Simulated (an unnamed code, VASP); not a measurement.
**Si5C: VASP beside the unnamed code**

```
Si C
1.0
     4.52791    0.00000    0.00000
    -2.26396    3.92129    0.00000
     0.00000    0.00000    4.33429
Si C
5 1
Cartesian
  3.0647 0.0000 0.0000
  0.7316 1.2672 0.0000
  -1.5323 2.6541 0.0000
  2.2640 1.3071 2.1671
  0.0000 2.6142 2.1671
  0.0000 0.0000 2.1671
```

Alike in both runs: task single point; functional PBE; k mesh 6 × 6 × 4; occupations gaussian, width 0.1 eV; collinear spin.

```csv
,VASP,unnamed code
version,VASP 6.6.1,unnamed code
potentials or method,"VASP PAW PBE potentials, release 64 (Si, C)","scalar-relativistic, plane waves, PAW"
plane-wave cutoff (eV),520,420
valence electrons in the cell,24,24
```

The unnamed code gave:

| Item | Value |
| --- | --- |
| gap on the k mesh at the Fermi level (eV) | none |
| pressure (GPa) | 0.0 |
| net moment per atom (μB) | 0.00 |

Estimate VASP's values.

gap on the k mesh at the Fermi level (eV): none; pressure (GPa): -0.1; net moment per atom (μB): 0.00.

A gap of «none» marks a metal or a gap that the smearing closes. The unnamed code's warnings: seeded moment not kept.

The k mesh is coarse, so the values compare programs but aren't converged.

How long it took:

- unnamed code: 20 s of wall time on 1 thread of an Intel Xeon at 2.5 GHz (Skylake/Cascade Lake), started by `dft run input.yaml --threads 1 --pin off --max-ram 2560MiB --backend cpu --events-out ev --progress --plain --runs-dir out`.

Each time is that of a single run on a shared host, so it is rough. A run may also have computed things that aren't shown. The unnamed code was a development build. These times show the scale of the cost.
